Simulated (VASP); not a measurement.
# NaTlS2 (P-4m2) in VASP: dielectric tensor with PBE

Aim: the dielectric tensor of NaTlS2 with PBE.

Everything below comes from runs of VASP 6.6.1. Logs are shortened: lines on timing, memory, paths and dates and some standing lists are left out, and cuts for length are marked.

**1. The cell of the first run**

It takes space group P-4m2 (No. 115, tetragonal). The conventional cell has a = 4.104 Å, b = 4.104 Å, c = 6.639 Å, α = 90.00°, β = 90.00°, γ = 90.00°. Na (site symmetry -4m2) has 4 S at 2.73 Å within 3.6 Å. Within 3.4 Å of S (site symmetry 2mm) lie 2 Tl at 2.55 Å and 2 Na at 2.73 Å. Tl (site symmetry -4m2) has 4 S at 2.55 Å within 3.4 Å.

**2. Dielectric tensor, PBE**

Input file INCAR:

```
ALGO = Normal
EDIFF = 1E-8
ENCUT = 520
GGA = PE
ISIF = 2
ISMEAR = 0
LASPH = True
LCHARG = False
LEPSILON = True
LREAL = False
LWAVE = False
NELM = 80
PREC = Accurate
SIGMA = 0.01
```

Input file KPOINTS:

```
k-points
0
Gamma
  6 6 4
```

Input file POSCAR:

```
NaTlS2
1.0
    4.1044901769      0.0000000000      0.0000000000
    0.0000000000      4.1044901769      0.0000000000
    0.0000000000      0.0000000000      6.6389352700
Na S Tl
1 2 1
Direct
    0.0000000000      0.0000000000      0.0000000000
    0.0000000000      0.5000000000      0.2708669251
    0.5000000000      0.0000000000      0.7291330749
    0.5000000000      0.5000000000      0.5000000000
```

Potentials or basis: VASP PAW PBE potentials, release 64 (Na_pv, S, Tl_d).

On the command line:

```sh
$ cat potpaw_PBE.64/Na_pv/POTCAR potpaw_PBE.64/S/POTCAR potpaw_PBE.64/Tl_d/POTCAR > POTCAR
$ mpirun -np 1 vasp_std > vasp.out
```

OUTCAR:

```text
EDIFF = 1E-8
   ENCUT = 520
   GGA = PE
   ISIF = 2
   ISMEAR = 0
   LASPH = True
   LEPSILON = True
   LREAL = False
   NELM = 80
   PREC = Accurate

 ion  position               nearest neighbor table
   1  0.000  0.000  0.000-   2 2.73   3 2.73   2 2.73   3 2.73
   2  0.000  0.500  0.271-   4 2.55   4 2.55   1 2.73   1 2.73
   3  0.500  0.000  0.729-   4 2.55   4 2.55   1 2.73   1 2.73
   4  0.500  0.500  0.500-   2 2.55   3 2.55   3 2.55   2 2.55

  LATTYP: Found a simple tetragonal cell.
 ALAT       =     4.1044901769
 C/A-ratio  =     1.6174810960

  Lattice vectors:

 A1 = (   4.1044901769,   0.0000000000,   0.0000000000)
 A2 = (   0.0000000000,   4.1044901769,   0.0000000000)
 A3 = (   0.0000000000,   0.0000000000,   6.6389352700)

Analysis of symmetry for initial positions (statically):
=====================================================================
 Subroutine PRICEL returns:
 Original cell was already a primitive cell.

 Routine SETGRP: Setting up the symmetry group for a
 simple tetragonal supercell.

 Subroutine GETGRP returns: Found  8 space group operations
 (whereof  8 operations were pure point group operations)
 out of a pool of 16 trial point group operations.

The static configuration has the point symmetry D_2d.

Analysis of symmetry for dynamics (positions and initial velocities):
=====================================================================
 Subroutine PRICEL returns:
 Original cell was already a primitive cell.

 Routine SETGRP: Setting up the symmetry group for a
 simple tetragonal supercell.

 Subroutine GETGRP returns: Found  8 space group operations
 (whereof  8 operations were pure point group operations)
 out of a pool of 16 trial point group operations.

The dynamic configuration has the point symmetry D_2d.

 Subroutine INISYM returns: Found  8 space group operations
 (whereof  8 operations are pure point group operations),
 and found     1 'primitive' translations

----------------------------------------------------------------------------------------

                                     Primitive cell

  volume of cell :     111.8451

  direct lattice vectors                    reciprocal lattice vectors
     4.104490177  0.000000000  0.000000000     0.243635618  0.000000000  0.000000000
     0.000000000  4.104490177  0.000000000     0.000000000  0.243635618  0.000000000
     0.000000000  0.000000000  6.638935270     0.000000000  0.000000000  0.150626563

  length of vectors
     4.104490177  4.104490177  6.638935270     0.243635618  0.243635618  0.150626563

  position of ions in fractional coordinates (direct lattice)
     0.000000000  0.000000000  0.000000000
     0.000000000  0.500000000  0.270866925
     0.500000000  0.000000000  0.729133075
     0.500000000  0.500000000  0.500000000

  ion indices of the primitive-cell ions
   primitive index   ion index
                 1           1
                 2           2
                 3           3
                 4           4

----------------------------------------------------------------------------------------

 KPOINTS: k-points

Automatic generation of k-mesh.
 Grid dimensions read from file:
 generate k-points for:    6    6    4

 Generating k-lattice:

  Cartesian coordinates                     Fractional coordinates (reciprocal lattice)
[... 82 lines left out ...]
  Fermi-wavevector in a.u.,A,eV,Ry     =   1.078746  2.038534 15.833004  1.163693
  Thomas-Fermi vector in A             =   2.214693
   LORBIT       =      0    0 simple, 1 ext, 2 COOP (PROOUT), +10 PAW based schemes
   GGA     = PE    functional components
   LHFCALC =     F    Hartree Fock is set to
   AEXX    =    0.0000 exact exchange contribution
   IVDW    =     0    specifies the selected vdW correction
   LEPSILON=     T    determine dielectric tensor
   LRPA    =     F    only Hartree local field effects (RPA)
 non-spin polarized calculation
 Gauss-broadening in eV      SIGMA  =   0.01
  energy-cutoff  :      520.00
  volume of cell :      111.85
 maximum number of plane-waves:      3039
 NGX is ok and might be reduce to    32

--------------------------------------- Ionic step        1  -------------------------------------------

 number of electron      32.0000002 magnetization

 E-fermi :   1.5078     XC(G=0):  -8.0686

 val. band max:        1.4643720566   @ k =   0.0000   0.0000   0.0000
 cond. band min:       2.2717060041   @ k =   0.0000   0.0000   0.0000
 fundamental gap:      0.8073339475
 Fermi energy:         1.5077519462

 k-point     1 :       0.0000    0.0000    0.0000
  band No.  band energies     occupation
      1     -20.7244      2.00000
      2     -20.7244      2.00000
      3     -20.6758      2.00000
      4     -10.5050      2.00000
      5     -10.3999      2.00000
      6      -9.0996      2.00000
[... 541 lines left out ...]
     19       7.7645      0.00000
     20       7.9703      0.00000

 [... further k-points ...]

  FORCE on cell =-STRESS in cart. coord.  units (eV):
  Direction    XX          YY          ZZ          XY          YZ          ZX
  --------------------------------------------------------------------------------------
  -------------------------------------------------------------------------------------
  Total        0.8671919      0.8671919      0.8636499      0.0000000      0.0000000     -0.0000000
  in kB       12.4224973     12.4224973     12.3717579      0.0000000      0.0000000     -0.0000000
  external PRESSURE =      12.4055842 kB  Pullay stress =       0.0000000 kB

 VOLUME and BASIS-vectors are now :
 -----------------------------------------------------------------------------
  energy-cutoff  :      520.00
  volume of cell :      111.85
      direct lattice vectors                 reciprocal lattice vectors
     4.104490177  0.000000000  0.000000000     0.243635618  0.000000000  0.000000000
     0.000000000  4.104490177  0.000000000     0.000000000  0.243635618  0.000000000
     0.000000000  0.000000000  6.638935270     0.000000000  0.000000000  0.150626563

 POSITION                                       TOTAL-FORCE (eV/Angst)
 -----------------------------------------------------------------------------------
      0.00000      0.00000      0.00000         0.000000     -0.000000      0.000000
      0.00000      2.05225      1.79827         0.000000     -0.000000     -0.126140
      2.05225      0.00000      4.84067        -0.000000     -0.000000      0.126140
      2.05225      2.05225      3.31947         0.000000      0.000000      0.000000
 -----------------------------------------------------------------------------------
    total drift:                                0.000000      0.000000     -0.000000

  FREE ENERGIE OF THE ION-ELECTRON SYSTEM (eV)
  ---------------------------------------------------
  free  energy   TOTEN  =       -13.9088309172 eV

  energy  without entropy=      -13.9088309172  energy(sigma->0) =      -13.90883092

 HEAD OF MICROSCOPIC STATIC DIELECTRIC TENSOR (INDEPENDENT PARTICLE, excluding Hartree and local field effects)
 ------------------------------------------------------
           7.829075     0.000000     0.000000
           0.000000     7.829075     0.000000
           0.000000     0.000000     6.459316
 ------------------------------------------------------

 Free energy of the ion-electron system (eV)
  ---------------------------------------------------
  ---------------------------------------------------
  free energy    TOTEN  =        -2.15589822 eV

  energy without entropy =       -2.15589822

------------------------ aborting loop because EDIFF is reached ----------------------------------------

--------------------------------------- Ionic step        2  -------------------------------------------

------------------------ aborting loop because EDIFF is reached ----------------------------------------

--------------------------------------- Ionic step        3  -------------------------------------------

 Free energy of the ion-electron system (eV)
  ---------------------------------------------------
  ---------------------------------------------------
  free energy    TOTEN  =        -1.24247670 eV

  energy without entropy =       -1.24247670

------------------------ aborting loop because EDIFF is reached ----------------------------------------

 PIEZOELECTRIC TENSOR FIELD DIRECTION 3  (e Angst)
 -----------------------------------------------------------------------------
     1.98346  0.00000  0.00000           ( -0.03050  0.00000  0.00000)
     0.00000 -1.93650  0.00000           (  0.00000  0.03050  0.00000)
     0.00000  0.00000  0.00701           (  0.00000  0.00000  0.00000)

 PIEZOELECTRIC TENSOR FIELD DIRECTION 3  (C/m^2)
 -----------------------------------------------------------------------------
     0.28413  0.00000  0.00000
     0.00000 -0.27740  0.00000
     0.00000  0.00000  0.00100

 MACROSCOPIC STATIC DIELECTRIC TENSOR (including local field effects in DFT)
 ------------------------------------------------------
           7.374918     0.000000     0.000000
           0.000000     7.374918     0.000000
           0.000000     0.000000     4.609507
 ------------------------------------------------------

 PIEZOELECTRIC TENSOR (including local field effects)  for field in x, y, z        (e  Angst)
          XX          YY          ZZ          XY          YZ          ZX
  --------------------------------------------------------------------------------
  x     0.00000     0.00000     0.00000     0.00000     0.00000     4.11430
  y     0.00000     0.00000    -0.00000     0.00000    -4.11431     0.00000
  z     1.95998    -1.95998     0.00000     0.00000     0.00000     0.00000

 PIEZOELECTRIC TENSOR (including local field effects)  for field in x, y, z        (C/m^2)
          XX          YY          ZZ          XY          YZ          ZX
  --------------------------------------------------------------------------------
  x     0.00000     0.00000     0.00000     0.00000     0.00000     0.58937
  y     0.00000     0.00000    -0.00000     0.00000    -0.58937     0.00000
  z     0.28077    -0.28077     0.00000     0.00000     0.00000     0.00000

 BORN EFFECTIVE CHARGES (including local field effects) (in |e|, cummulative output)
 ---------------------------------------------------------------------------------
 ion    1
    1     0.88435     0.00000     0.00000
    2     0.00000     0.88435     0.00000
    3     0.00000     0.00000     1.59494
 ion    2
    1    -3.39363     0.00000     0.00000
    2     0.00000    -1.25016     0.00000
    3     0.00000     0.00000    -1.62534
 ion    3
    1    -1.25016     0.00000     0.00000
    2     0.00000    -3.39363     0.00000
    3     0.00000     0.00000    -1.62534
 ion    4
    1     3.75944     0.00000    -0.00000
    2     0.00000     3.75944     0.00000
    3     0.00000     0.00000     1.65575
```

It took 15 min on 1 thread of Intel Xeon Platinum 8124M at 3.00GHz (Skylake/Cascade Lake), shared host; peak memory 0.51 GiB.

What came out:

| Item | Value |
| --- | --- |
| Band gap on the k mesh | 0.81 eV |
| Electronic dielectric tensor (diagonal) | 7.37, 7.37, 4.61 |
| Born charges (mean of the diagonal) | Na +1.12; S -2.09; Tl +3.06 e |

Electronic dielectric tensor:
```
7.37 0.00 0.00
0.00 7.37 0.00
0.00 0.00 4.61
```

Born effective charge tensors (e):
atom 1, Na
```
0.88 0.00 0.00
0.00 0.88 0.00
0.00 0.00 1.59
```
atom 2, S
```
-3.39  0.00  0.00
 0.00 -1.25  0.00
 0.00  0.00 -1.63
```
atom 3, S
```
-1.25  0.00  0.00
 0.00 -3.39  0.00
 0.00  0.00 -1.63
```
atom 4, Tl
```
3.76 0.00 0.00
0.00 3.76 0.00
0.00 0.00 1.66
```

Caveat: spin-orbit coupling is left out, which moves the levels of the heavy elements.
